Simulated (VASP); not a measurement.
# TaN (I4/mmm) in VASP: single point with PBEsol

Aim: the single point of TaN with PBEsol.

All numbers are computed with VASP 6.6.1; they aren't measurements. Logs are shortened: lines on timing, memory, paths and dates and some standing lists are left out, and cuts for length are marked.

## 1. The cell of the first run

The structure is tetragonal, space group I4/mmm (No. 139). Conventional cell: a = 3.082 Å, b = 3.082 Å, c = 4.445 Å, α = 90.00°, β = 90.00°, γ = 90.00°. Within 2.9 Å of Ta (site symmetry 4/mmm) lie 6 N at 2.18 to 2.22 Å. Within 2.9 Å of N (site symmetry 4/mmm) lie 6 Ta at 2.18 to 2.22 Å.

## 2. Single point, PBEsol (strain +0.0200 x Voigt [1, 0, 0, 0, 0, 0])

The input, INCAR:

```
ALGO     = Normal         # electronic algorithm
EDIFF    = 1E-6           # SCF threshold, eV
ENCUT    = 700            # plane-wave cutoff, eV
GGA      = PS             # functional
GGA_COMPAT= F            
ISIF     = 2              # what is computed and relaxed
ISMEAR   = 0              # smearing method
LASPH    = T              # aspherical terms in the spheres
LCHARG   = F              # write CHGCAR
LREAL    = F              # projectors in reciprocal space
LWAVE    = F              # write WAVECAR
NBANDS   = 16             # bands
NELM     = 120            # most SCF steps
PREC     = Accurate       # precision mode
SIGMA    = 0.15           # smearing width, eV
```

The input, KPOINTS:

```
k-points
0
Gamma
  18 18 18
```

The input, POSCAR:

```
TaN
1.0
    0.0000000000      2.1790000000      2.1790000000
    2.2225800000      0.0000000000      2.1790000000
    2.2225800000      2.1790000000      0.0000000000
Ta N
1 1
Direct
    0.5000000000      0.5000000000      0.5000000000
    0.0000000000      0.0000000000      0.0000000000
```

Potentials or basis: VASP PAW PBE potentials, release 64 (Ta_sv_GW, N).

Started as:

```bash
cat potpaw_PBE.64/Ta_sv_GW/POTCAR potpaw_PBE.64/N/POTCAR > POTCAR
mpirun -np 1 vasp_std > vasp.out
```

OUTCAR:

```text
EDIFF = 1E-6
   ENCUT = 700
   GGA = PS
   ISIF = 2
   ISMEAR = 0
   LASPH = T
   LREAL = F
   NELM = 120
   PREC = Accurate

 ion  position               nearest neighbor table
   1  0.500  0.500  0.500-   2 2.18   2 2.18   2 2.18   2 2.18   2 2.22   2 2.22
   2  0.000  0.000  0.000-   1 2.18   1 2.18   1 2.18   1 2.18   1 2.22   1 2.22

  LATTYP: Found a body centered tetragonal cell.
 ALAT       =     3.0815713524
 C/A-ratio  =     1.4424978336

  Lattice vectors:

 A1 = (   2.2225800000,   0.0000000000,   2.1790000000)
 A2 = (   2.2225800000,   0.0000000000,  -2.1790000000)
 A3 = (  -2.2225800000,   2.1790000000,   0.0000000000)

Analysis of symmetry for initial positions (statically):
=====================================================================
 Subroutine PRICEL returns:
 Original cell was already a primitive cell.

 Routine SETGRP: Setting up the symmetry group for a
 body centered tetragonal supercell.

 Subroutine GETGRP returns: Found 16 space group operations
 (whereof 16 operations were pure point group operations)
 out of a pool of 16 trial point group operations.

The static configuration has the point symmetry D_4h.

Analysis of symmetry for dynamics (positions and initial velocities):
=====================================================================
 Subroutine PRICEL returns:
 Original cell was already a primitive cell.

 Routine SETGRP: Setting up the symmetry group for a
 body centered tetragonal supercell.

 Subroutine GETGRP returns: Found 16 space group operations
 (whereof 16 operations were pure point group operations)
 out of a pool of 16 trial point group operations.

The dynamic configuration has the point symmetry D_4h.

 Subroutine INISYM returns: Found 16 space group operations
 (whereof 16 operations are pure point group operations),
 and found     1 'primitive' translations

----------------------------------------------------------------------------------------

                                     Primitive cell

  volume of cell :      21.1058

  direct lattice vectors                    reciprocal lattice vectors
     0.000000000  2.179000000  2.179000000    -0.224963781  0.229463056  0.229463056
     2.222580000  0.000000000  2.179000000     0.224963781 -0.229463056  0.229463056
     2.222580000  2.179000000  0.000000000     0.224963781  0.229463056 -0.229463056

  length of vectors
     3.081571352  3.112539615  3.112539615     0.394861104  0.394861104  0.394861104

  position of ions in fractional coordinates (direct lattice)
     0.500000000  0.500000000  0.500000000
     0.000000000  0.000000000  0.000000000

  ion indices of the primitive-cell ions
   primitive index   ion index
                 1           1
                 2           2

----------------------------------------------------------------------------------------

 KPOINTS: k-points

Automatic generation of k-mesh.
 Grid dimensions read from file:
 generate k-points for:   18   18   18

 Generating k-lattice:

  Cartesian coordinates                     Fractional coordinates (reciprocal lattice)
    -0.012497988  0.012747948  0.012747948     0.055555556  0.000000000  0.000000000
     0.012497988 -0.012747948  0.012747948     0.000000000  0.055555556 -0.000000000
     0.012497988  0.012747948 -0.012747948     0.000000000 -0.000000000  0.055555556

  Length of vectors
     0.021936728  0.021936728  0.021936728

  Shift w.r.t. Gamma in fractional coordinates (k-lattice)
     0.000000000  0.000000000  0.000000000

 Subroutine IBZKPT returns following result:
 ===========================================

 Found    480 irreducible k-points:

 Following reciprocal coordinates:
            Coordinates               Weight
  0.000000  0.000000  0.000000      1.000000
  0.055556  0.000000  0.000000      8.000000
  0.111111  0.000000  0.000000      8.000000
  0.166667  0.000000  0.000000      8.000000
  0.222222  0.000000  0.000000      8.000000
  0.277778  0.000000  0.000000      8.000000
[... 16 lines left out ...]
 -0.277778  0.055556 -0.000000     16.000000
 -0.222222  0.055556  0.000000     16.000000
 [... further k-points ...]
   k-points           NKPTS =    480   k-points in BZ     NKDIM =    480   number of bands    NBANDS=     16
   number of dos      NEDOS =    301   number of ions     NIONS =      2
   total plane-waves  NPLWV =  21952
   dimension x,y,z NGX =    28 NGY =   28 NGZ =   28
   dimension x,y,z NGXF=    56 NGYF=   56 NGZF=   56
   ions per type =               1   1
   NGX,Y,Z   is equivalent  to a cutoff of  15.11, 14.96, 14.96 a.u.
   NGXF,Y,Z  is equivalent  to a cutoff of  30.21, 29.91, 29.91 a.u.
 SYSTEM =  unknown system
   PREC   = accura    normal or accurate (medium, high low for compatibility)
   ISTART =      0    job   : 0-new  1-cont  2-samecut
   ICHARG =      2    charge: 1-file 2-atom 10-const
   ISPIN  =      1    spin polarized calculation?
   LNONCOLLINEAR =      F non collinear calculations
   LSORBIT =      F    spin-orbit coupling
   LASPH  =      T    aspherical Exc in radial PAW
   ENCUT  =  700.0 eV  51.45 Ry    7.17 a.u.   6.65  6.71  6.71*2*pi/ulx,y,z
   NELM   =    120;   NELMIN=  2; NELMDL= -5     # of ELM steps
   EDIFF  = 0.1E-05   stopping-criterion for ELM
   LREAL  =      F    real-space projection
   EDIFFG = 0.1E-04   stopping-criterion for IOM
   NSW    =      0    number of steps for IOM
   IBRION =     -1    ionic relax: 0-MD 1-quasi-New 2-CG
   NFREE  =      0    steps in history (QN), initial steepest desc. (CG)
   ISIF   =      2    stress and relaxation
   ISYM   =      2    0-nonsym 1-usesym 2-fastsym
   POTIM  = 0.5000    time-step for ionic-motion
   TEBEG  =    0.0;   TEEND  =   0.0 temperature during run
   PSTRESS=    0.0 pullay stress
   NELECT =      18.0000    total number of electrons
   NUPDOWN=      -1.0000    fix difference up-down
   EMIN   =  10.00;   EMAX   =-10.00  energy-range for DOS
   EFERMI =   0.00;   METHOD = LEGACY
   ISMEAR =     0;   SIGMA  =   0.15  broadening in eV -4-tet -1-fermi 0-gaus
   EFERMI_NEDOS =   21; number of points for ismear=-14 and -15
   IALGO  =     38    algorithm
   IMIX   =      4    mixing-type and parameters
     AMIX     =   0.40;   BMIX     =  1.00
     AMIX_MAG =   1.60;   BMIX_MAG =  1.00
  volume/ion in A,a.u.               =      10.55        71.21
  Fermi-wavevector in a.u.,A,eV,Ry     =   1.552500  2.933800 32.793543  2.410257
  Thomas-Fermi vector in A             =   2.656867
   LORBIT       =      0    0 simple, 1 ext, 2 COOP (PROOUT), +10 PAW based schemes
   GGA     = PS    functional components
   LHFCALC =     F    Hartree Fock is set to
   AEXX    =    0.0000 exact exchange contribution
   IVDW    =     0    specifies the selected vdW correction
   LEPSILON=     F    determine dielectric tensor
   LRPA    =     F    only Hartree local field effects (RPA)
 non-spin polarized calculation
 Gauss-broadening in eV      SIGMA  =   0.15
  energy-cutoff  :      700.00
  volume of cell :       21.11
 maximum number of plane-waves:       911
   NGX = 13   NGY = 13   NGZ = 13

 number of electron      18.0000000 magnetization

 Free energy of the ion-electron system (eV)
  ---------------------------------------------------
  ext. energy  EPLUGINS =         0.00000000
  ---------------------------------------------------
  free energy    TOTEN  =       -25.75637846 eV

  energy without entropy =      -25.74688576  energy(sigma->0) =      -25.75163211

 E-fermi :  13.7651     XC(G=0): -14.0013

 val. band max:       13.7526416863   @ k =   0.2778   0.0556   0.0000
 cond. band min:      13.7678299277   @ k =   0.2222   0.1111   0.0000
 fundamental gap:      0.0151882414
 Fermi energy:        13.7651335411

 k-point     1 :       0.0000    0.0000    0.0000
  band No.  band energies     occupation
      1     -55.7299      2.00000
      2     -21.9165      2.00000
      3     -21.9065      2.00000
      4     -21.9065      2.00000
      5      -5.0964      2.00000
      6       9.8806      2.00000
[... 8 lines left out ...]
     15      22.8976      0.00000
     16      37.8463      0.00000

 k-point     2 :       0.0556    0.0000    0.0000
  band No.  band energies     occupation
      1     -55.7281      2.00000
      2     -21.9395      2.00000
      3     -21.9155      2.00000
      4     -21.9087      2.00000
      5      -5.0195      2.00000
      6       9.5018      2.00000
[... 8 lines left out ...]
     15      23.1321      0.00000
     16      36.6009      0.00000

 k-point     3 :       0.1111    0.0000    0.0000
  band No.  band energies     occupation
      1     -55.7230      2.00000
      2     -22.0213      2.00000
      3     -21.9249      2.00000
      4     -21.9150      2.00000
      5      -4.7955      2.00000
      6       8.6188      2.00000
[... 8 lines left out ...]
     15      23.7946      0.00000
     16      34.6208      0.00000

 k-point     4 :       0.1667    0.0000    0.0000
  band No.  band energies     occupation
      1     -55.7153      2.00000
      2     -22.1452      2.00000
      3     -21.9382      2.00000
      4     -21.9246      2.00000
      5      -4.4434      2.00000
      6       7.5941      2.00000
[... 8 lines left out ...]
     15      24.7516      0.00000
     16      32.7094      0.00000

 k-point     5 :       0.2222    0.0000    0.0000
  band No.  band energies     occupation
      1     -55.7057      2.00000
      2     -22.2936      2.00000
      3     -21.9544      2.00000
      4     -21.9364      2.00000
      5      -3.9922      2.00000
      6       6.5590      2.00000
[... 8 lines left out ...]
     15      25.7014      0.00000
     16      31.2661      0.00000

 k-point     6 :       0.2778    0.0000    0.0000
  band No.  band energies     occupation
      1     -55.6955      2.00000
      2     -22.4472      2.00000
      3     -21.9716      2.00000
      4     -21.9489      2.00000
      5      -3.4794      2.00000
      6       5.5778      2.00000
[... 8 lines left out ...]
     15      26.0611      0.00000
     16      30.3908      0.00000
[... 267 lines left out ...]
 k-point    21 :      -0.3889    0.0556    0.0000
  band No.  band energies     occupation
      1     -55.6752      2.00000
      2     -22.7191      2.00000
      3     -22.0150      2.00000
      4     -21.9850      2.00000
      5      -2.3704      2.00000
      6       3.8422      2.00000
[... 8 lines left out ...]
     15      25.2712      0.00000
     16      26.7895      0.00000

 k-point    22 :      -0.3333    0.0556    0.0000
  band No.  band energies     occupation
      1     -55.6822      2.00000
      2     -22.6209      2.00000
      3     -22.0063      2.00000
      4     -21.9729      2.00000
      5      -2.7987      2.00000
      6       4.4560      2.00000
[... 8 lines left out ...]
     15      25.5493      0.00000
     16      27.8114      0.00000

 k-point    23 :      -0.2778    0.0556   -0.0000
  band No.  band energies     occupation
      1     -55.6912      2.00000
      2     -22.4912      2.00000
      3     -21.9938      2.00000
      4     -21.9580      2.00000
      5      -3.2976      2.00000
      6       5.2372      2.00000
[... 8 lines left out ...]
     15      26.0221      0.00000
     16      28.9017      0.00000

 k-point    24 :      -0.2222    0.0556    0.0000
  band No.  band energies     occupation
      1     -55.7012      2.00000
      2     -22.3441      2.00000
      3     -21.9784      2.00000
      4     -21.9426      2.00000
      5      -3.8022      2.00000
      6       6.1276      2.00000
[... 8 lines left out ...]
     15      26.0370      0.00000
     16      29.8582      0.00000

 [... further k-points ...]

------------------------ aborting loop because EDIFF is reached ----------------------------------------

  FORCE on cell =-STRESS in cart. coord.  units (eV):
  Direction    XX          YY          ZZ          XY          YZ          ZX
  --------------------------------------------------------------------------------------
  -------------------------------------------------------------------------------------
  Total       -1.3428609      0.2012964      0.2012964      0.0000000      0.0000000      0.0000000
  in kB     -101.9388537     15.2807515     15.2807515      0.0000000      0.0000000      0.0000000
  external PRESSURE =     -23.7924503 kB  Pullay stress =       0.0000000 kB

 VOLUME and BASIS-vectors are now :
 -----------------------------------------------------------------------------
  energy-cutoff  :      700.00
  volume of cell :       21.11
      direct lattice vectors                 reciprocal lattice vectors
     0.000000000  2.179000000  2.179000000    -0.224963781  0.229463056  0.229463056
     2.222580000  0.000000000  2.179000000     0.224963781 -0.229463056  0.229463056
     2.222580000  2.179000000  0.000000000     0.224963781  0.229463056 -0.229463056

 POSITION                                       TOTAL-FORCE (eV/Angst)
 -----------------------------------------------------------------------------------
      2.22258      2.17900      2.17900         0.000000      0.000000      0.000000
      0.00000      0.00000      0.00000         0.000000     -0.000000     -0.000000
 -----------------------------------------------------------------------------------
    total drift:                                0.000000      0.000000      0.000000

  FREE ENERGIE OF THE ION-ELECTRON SYSTEM (eV)
  ---------------------------------------------------
  free  energy   TOTEN  =       -25.7563784560 eV

  energy  without entropy=      -25.7468857564  energy(sigma->0) =      -25.75163211
```

It took 5.1 min on 1 thread of Intel Xeon Platinum 8375C at 2.90GHz (Ice Lake), shared host; peak memory 0.4 GiB.

What came out:

```yaml
Free_energy: -25.7564 eV
Pressure: -2.4 GPa
Band_gap_on_the_k_mesh: zero (bands 9 and 10 overlap by 3.93 eV)
```

Levels at points of the mesh, in eV from the Fermi level:
```tsv
k point	band 7	band 8	band 9	band 10	band 11	band 12
(0.00, 0.00, 0.00)	-3.80	-3.80	-2.31	-2.07	-2.07	-0.19
(0.50, 0.00, 0.00)	-7.66	-7.65	1.86	1.97	2.07	3.78
(0.50, 0.50, 0.00)	-5.56	-4.71	-4.63	2.10	3.47	3.75
(0.00, 0.50, 0.50)	-5.53	-4.57	-4.57	2.11	3.60	3.60
```

Caveat: the cell differs from its parent crystal (strain +0.0200 x Voigt [1, 0, 0, 0, 0, 0]); the stress differs along the axes, from -10 to 2 GPa; the PAW data sets were made with another functional, which shifts forces and pressure a little; spin-orbit coupling is left out, which moves the levels of the heavy elements.
